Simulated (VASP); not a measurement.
A run of VASP 6.6.1 is set up as follows.

The input INCAR:

```
SYSTEM = InF3
PREC     = Accurate       ! precision mode
ENCUT    = 520            ! plane-wave cutoff, eV
EDIFF    = 1E-6           ! SCF threshold, eV
ISMEAR   = 0              ! smearing method
SIGMA    = 0.02           ! smearing width, eV
LREAL    = .FALSE.        ! projectors in reciprocal space
LASPH    = .TRUE.         ! aspherical terms in the spheres
NELM     = 80             ! most SCF steps
ALGO     = Normal         ! electronic algorithm
ISIF     = 2              ! what is computed and relaxed
LWAVE    = .FALSE.        ! write WAVECAR
LCHARG   = .FALSE.        ! write CHGCAR
GGA      = CA             ! functional
NBANDS   = 44             ! bands
```

KPOINTS

```
regular mesh
0
G
  6 6 6
  0 0 0
```

Contents of POSCAR:

```
InF3
1.0
    2.6273281341      1.5168886055      4.8201449303
   -2.6273281341      1.5168886055      4.8201449303
    0.0000000000     -3.0337772108      4.8201449303
In F
2 6
Direct
    0.0000000000      0.0000000000      0.0000000000
    0.5000000000      0.5000000000      0.5000000000
    0.8835941767      0.6164058233      0.2500000000
    0.2500000000      0.8835941767      0.6164058233
    0.6164058233      0.2500000000      0.8835941767
    0.1164058233      0.3835941767      0.7500000000
    0.7500000000      0.1164058233      0.3835941767
    0.3835941767      0.7500000000      0.1164058233
```

Potentials or basis: VASP PAW LDA potentials, release 64 (In_d, F).

Launch:

```console
$ cat potpaw_LDA.64/In_d/POTCAR potpaw_LDA.64/F/POTCAR > POTCAR
$ mpirun -np 1 vasp_std > vasp.out
```

Q: Estimate the band gap on the k mesh.

A: 4.22 eV (least direct gap 4.28 eV).

Q: What does it give for the largest force?

A: 0.046 eV/Å.

Q: Estimate the pressure.

A: -0.4 GPa.

Forces in eV/Å, atoms in the order of the input:
```
In   0.000  0.000  0.000
In   0.000  0.000  0.000
F    0.046  0.000  0.000
F   -0.023  0.040  0.000
F   -0.023 -0.040  0.000
F   -0.046  0.000  0.000
F    0.023 -0.040  0.000
F    0.023  0.040  0.000
```

Caveat: spin-orbit coupling is left out, which moves the levels of the heavy elements. A k mesh can miss the band edges.

The LDA single point behind this (8 atoms in its input) took 3.1 min (wall time) on one MPI rank of Intel Xeon 8481C. The host was shared with other jobs.
